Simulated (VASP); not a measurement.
In2SnTe3:

```
In Sn Te
1.0
     4.37807    0.00000    0.00000
     0.00000    4.37807    0.00000
     0.00000    0.00000    9.64529
In Sn Te
2 1 3
Direct
  0.00000 0.50000 0.73150
  0.50000 0.00000 0.26850
  0.00000 0.00000 0.00000
  0.00000 0.50000 0.38350
  0.50000 0.00000 0.61650
  0.50000 0.50000 0.00000
```

The cell was generated, and may not be a known phase.

| Quantity | Value |
| --- | --- |
| Program | VASP 6.6.1 |
| Task | relaxation of cell and atoms |
| Functional | PBE |
| Potentials or basis | VASP PAW PBE potentials, release 64 (In_d, Sn_d, Te) |
| Cutoff | 600 eV |
| k mesh | 4 × 4 × 2 |
| Occupations | gaussian, width 0.1 eV |
| Spin | no spin polarisation |

At the start: pressure -0.5 GPa; volume 30.81 Å³/atom.

**Question.** How do energy, volume and symmetry change on relaxing?

**Answer.** Over 46 steps the energy falls by 149.1 meV/atom and the volume is 33.19 Å³/atom (+7.7 %); space group P-4m2 (No. 115, to 0.1 Å) before and after.

The path:
```tsv
step	energy change (eV)	largest force (eV/Å)	pressure (GPa)	volume (Å³)
1	0.0000	0.8834	-0.47	184.88
3	-0.2908	0.4877	2.24	175.13
5	-0.4869	0.3081	0.47	185.57
7	-0.5203	0.2493	-0.69	196.06
9	-0.5243	0.2557	-0.40	193.19
11	-0.6058	0.2400	-0.47	191.74
13	-0.6424	0.1293	-0.29	190.33
15	-0.6497	0.0578	0.57	187.44
17	-0.6595	0.0564	0.27	190.04
19	-0.6680	0.1447	0.13	196.03
21	-0.6970	0.2451	-0.61	203.62
23	-0.7360	0.2986	-1.62	215.68
25	-0.7471	0.2679	-1.80	218.72
27	-0.7498	0.2421	-1.93	220.68
29	-0.7828	0.2049	-1.71	219.56
31	-0.8670	0.0234	-0.60	214.50
33	-0.8700	0.0221	-0.30	213.41
35	-0.8736	0.0593	-0.16	211.81
37	-0.8767	0.1447	0.02	209.00
39	-0.8827	0.1504	-0.20	205.18
41	-0.8867	0.1141	0.10	201.72
43	-0.8911	0.0903	-0.18	201.61
45	-0.8938	0.0501	0.12	199.07
46	-0.8946	0.0332	0.04	199.13
```

Final structure:
```xyz
6
Lattice="4.3449 0.0000 0.0000 0.0000 4.3449 0.0000 0.0000 0.0000 10.5479" Properties=species:S:1:pos:R:3 pbc="T T T"
In    0.0000    2.1725    6.5639
In    2.1725    0.0000    3.9840
Sn    0.0000    0.0000    0.0000
Te    0.0000    2.1725    3.5102
Te    2.1725    0.0000    7.0377
Te    2.1725    2.1725    0.0000
```

Run time: the PBE cell relaxation behind this (6 atoms in its input) took 24 min (wall time) on one MPI rank of Intel Xeon 6975P-C (Granite Rapids). Launch command: `mpirun -np 1 vasp_std > vasp.out`. The host was shared with other jobs.
